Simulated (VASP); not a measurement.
# Ta5Ti3: single point with PBE

The system is Ta5Ti3.

```xyz
8
Lattice="18.2826 0.0000 0.0000 0.0000 1.6547 2.3713 0.0000 -1.6547 2.3713" Properties=species:S:1:pos:R:3 pbc="T T T"
Ti    0.0000    0.0000    0.1735
Ti    2.2216    0.0000    2.0445
Ti   16.0610    0.0000    2.0445
Ta    4.4624    0.0000    0.0957
Ta   13.8202    0.0000    0.0957
Ta   11.4805    0.0000    2.4650
Ta    9.1413    0.0000    0.1096
Ta    6.8022    0.0000    2.4650
```

| Property | Result |
| --- | --- |
| Program | VASP 6.6.1 |
| Task | single point |
| Functional | PBE |
| Potentials or basis | VASP PAW PBE potentials, release 64 (Ti_sv, Ta_pv) |
| Cutoff | 520 eV |
| k mesh | 2 × 12 × 12 |
| Occupations | gaussian, width 0.1 eV |
| Spin | no spin polarisation |

| Property | Result |
| --- | --- |
| Pressure | 0.0 GPa |
| Largest force | 0.010 eV/Å |
| Band gap on the k mesh | zero (an odd number of electrons rules out a gap without spin polarisation) |

Forces on the atoms (eV/Å):
```
Ti   0.000  0.000  0.004
Ti  -0.006  0.000 -0.003
Ti   0.006  0.000 -0.003
Ta  -0.010  0.000  0.001
Ta   0.010  0.000  0.001
Ta   0.001  0.000  0.000
Ta   0.000  0.000  0.000
Ta  -0.001  0.000  0.000
```

Levels at points of the mesh, in eV from the Fermi level:
| k point | band 42 | band 43 | band 44 | band 45 | band 46 | band 47 | band 48 | band 49 |
| --- | --- | --- | --- | --- | --- | --- | --- | --- |
| (0.00, 0.00, 0.00) | 0.15 | 0.37 | 0.53 | 0.54 | 0.58 | 0.71 | 0.82 | 0.87 |
| (0.50, 0.00, 0.00) | 0.12 | 0.20 | 0.46 | 0.54 | 0.67 | 0.76 | 0.90 | 0.98 |
| (0.00, 0.50, 0.00) | -0.63 | -0.50 | -0.40 | 0.06 | 0.44 | 0.61 | 0.83 | 0.83 |
| (0.50, 0.50, 0.00) | -0.65 | -0.64 | -0.33 | 0.06 | 0.30 | 0.73 | 0.92 | 0.95 |
| (0.00, 0.50, 0.50) | -0.68 | -0.32 | -0.23 | -0.06 | 1.02 | 1.10 | 1.12 | 1.80 |
| (0.50, 0.50, 0.50) | -0.78 | -0.64 | 0.17 | 0.24 | 0.39 | 0.78 | 1.79 | 1.80 |

It took 43 min on 1 thread of Intel Xeon 8259CL (shared host), peak memory 0.64 GiB.

Caveat: spin-orbit coupling is left out, which moves the levels of the heavy elements.
